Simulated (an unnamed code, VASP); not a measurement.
**Two plane-wave programs on Au**

File POSCAR:

```
Au
1.0
    0.0000000000      2.0749120936      2.0749120936
    2.0749120936      0.0000000000      2.0749120936
    2.0749120936      2.0749120936      0.0000000000
Au
1
Direct
    0.0000000000      0.0000000000      0.0000000000
```

INCAR.step1

```
SYSTEM = Au
PREC = Accurate ; ENCUT = 520
EDIFF = 1E-5 ; ISMEAR = -1
SIGMA = 0.05 ; LREAL = .FALSE.
LASPH = .TRUE. ; NELM = 100
ALGO = Normal ; ISIF = 2
LWAVE = .TRUE. ; GGA = PE
NBANDS = 12
```

INCAR.step2

```
SYSTEM = Au
PREC = Accurate ; ENCUT = 520
EDIFF = 1E-6 ; ISMEAR = -1
SIGMA = 0.05 ; LREAL = .FALSE.
LASPH = .TRUE. ; NELM = 100
ALGO = Normal ; ISIF = 2
LWAVE = .FALSE. ; LCHARG = .TRUE.
GGA = PE ; LHFCALC = .TRUE.
AEXX = 0.25 ; PRECFOCK = Normal
LELF = .TRUE. ; LVHAR = .TRUE.
ISTART = 1 ; NBANDS = 12
```

The input KPOINTS:

```
Automatic mesh
0
G
  6 6 6
  0 0 0
```

File input:

```
crystal:
  lattice:
    - [0.0, 2.0749120936, 2.0749120936]
    - [2.0749120936, 0.0, 2.0749120936]
    - [2.0749120936, 2.0749120936, 0.0]
  atoms:
    - { symbol: Au, position: [0.0, 0.0, 0.0] }
hamiltonian:
  xc: pbe0
  pseudopotentials: { kind: paw }
kpoints:
  mp_grid: { grid: [6, 6, 6] }
scf:
  occupations: { method: fermi_dirac, width: 0.05 }
output:
  forces: true
  stress: true
  eigenvalues: true
  write_density: true
  write_potential: true
  elf: true
  volumetric_format: npy
```

Alike in both runs: task single point; functional PBE0; k mesh 6 × 6 × 6; occupations fermi-dirac, width 0.05 eV; no spin polarisation.

```csv
,VASP,unnamed code
version,VASP 6.6.1,unnamed code
potentials or method,"VASP PAW PBE potentials, release 64 (Au)",unnamed-code PAW
plane-wave cutoff (eV),520,420
valence electrons in the cell,11,19
```

|  | VASP | unnamed code | unnamed code less VASP |
| --- | --- | --- | --- |
| gap on the k mesh at the Fermi level (eV) | none | none | - |
| pressure (GPa) | -1.2 | -1.0 | +0.18 |

A gap of «none» marks a metal or a gap that the smearing closes. The functional is the same, so the differences come from potentials, cutoffs and numerics. VASP's potentials hold 11 valence electrons a cell and the unnamed code's 19, so a difference there can come from the potentials and not from the codes.

The k mesh is coarse, so the values compare programs but aren't converged. Spin-orbit coupling is off throughout.

Cost of the runs:

- unnamed code: 14 s of wall time on 1 NVIDIA H100 GPU, with 2 threads of an AMD EPYC 7R13 (Zen 3).

Each time is that of a single run on a host shared with other jobs, which can slow it. A run may also have computed things that aren't shown. The unnamed code was a development build. These times show the scale of the cost.
